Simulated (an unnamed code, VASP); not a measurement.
**TaH5 in VASP and in the unnamed code**

INCAR

```
SYSTEM = TaH5
  PREC = Accurate
  ENCUT = 500
  EDIFF = 1E-7
  ISMEAR = 0
  SIGMA = 0.1
  LREAL = .False.
  LASPH = .True.
  NELM = 120
  ALGO = Normal
  ISIF = 3
  LWAVE = .False.
  LCHARG = .False.
  GGA = PE
  IBRION = 2
  NSW = 90
  EDIFFG = -0.04
  GGA_COMPAT = .False.
  NELMIN = 4
```

File KPOINTS:

```
regular mesh
0
Gamma
  6 6 6
  0 0 0
```

The input POSCAR:

```
TaH5
1.0
   -1.9374794900      2.5800728200      2.7552643900
    1.9374794900     -2.5800728200      2.7552643900
    1.9374794900      2.5800728200     -2.7552643900
Ta H
1 5
Direct
    0.0000000000      0.5000000000      0.5000000000
    0.7366126500      0.2366126500      0.5000000000
    0.2633873500      0.7633873500      0.5000000000
    0.0000000000      0.0000000000      0.0000000000
    0.5901049300      0.5901049300      0.0000000000
    0.4098950700      0.4098950700      0.0000000000
```

Input for the unnamed code:

```yaml
crystal:
  lattice:
    - [-1.93747949, 2.58007282, 2.75526439]
    - [1.93747949, -2.58007282, 2.75526439]
    - [1.93747949, 2.58007282, -2.75526439]
  atoms:
    - { symbol: Ta, position: [0.0, 0.5, 0.5] }
    - { symbol: H, position: [0.73661265, 0.23661265, 0.5] }
    - { symbol: H, position: [0.26338735, 0.76338735, 0.5] }
    - { symbol: H, position: [0.0, 0.0, 0.0] }
    - { symbol: H, position: [0.59010493, 0.59010493, 0.0] }
    - { symbol: H, position: [0.40989507, 0.40989507, 0.0] }
basis:
  ecutwfc: 420
kpoints:
  mp_grid: { grid: [6, 6, 6] }
hamiltonian:
  xc: pbe
scf:
  occupations: { method: gaussian, width: 0.1 }
  lower_state_search: "off"
output:
  forces: true
  stress: true
  eigenvalues: true
relax:
  adjacent_minimum: "off"
  f_tol: 0.04
  max_steps: 70
  cell: { stress_tol: 0.4 }
```

Alike in both runs: task relaxation of cell and atoms; functional PBE; k mesh 6 × 6 × 6; occupations gaussian, width 0.1 eV; no spin polarisation.

|  | VASP | unnamed code |
| --- | --- | --- |
| version | VASP 6.6.1 | unnamed code |
| potentials or method | VASP PAW PBE potentials, release 64 (Ta_sv_GW, H), cutoff 500 eV | scalar-relativistic, plane waves, PAW |
| valence electrons in the cell | 18 | 18 |

|  | VASP | unnamed code | unnamed code less VASP |
| --- | --- | --- | --- |
| gap on the k mesh at the Fermi level, each at its own relaxed structure (eV) | none | none | - |
| relaxed volume (Å³/atom) | 6.97 | 9.56 | +2.587 |
| relaxed length of the cell vector where the two differ most in proportion (Å) | 4.287 | 5.830 | +1.5435 |

A gap of «none» marks a metal or a gap that the smearing closes. One of these differences is far larger than is usual between the two programs; its cause wasn't traced.

Spin-orbit coupling is off throughout. Noted on VASP's run: the volume moved by over 15 %.

Run times:

|  | VASP | unnamed code |
| --- | --- | --- |
| wall time | not given | 69 s |
| run on | 1 core | 1 thread |
| processor | AMD EPYC 9R45 (Zen 5) | Arm Neoverse V2 |
| launch command | `mpirun -np 1 vasp_std > vasp.out` | `dft run input.yaml --threads 1 --pin off --max-ram 2560MiB --backend cpu --events-out ev --progress --plain --runs-dir out` |

Each run was timed once on a shared host, so it is rough. The unnamed code's time covers its whole relaxation, of 35 steps. The unnamed code was a development build.
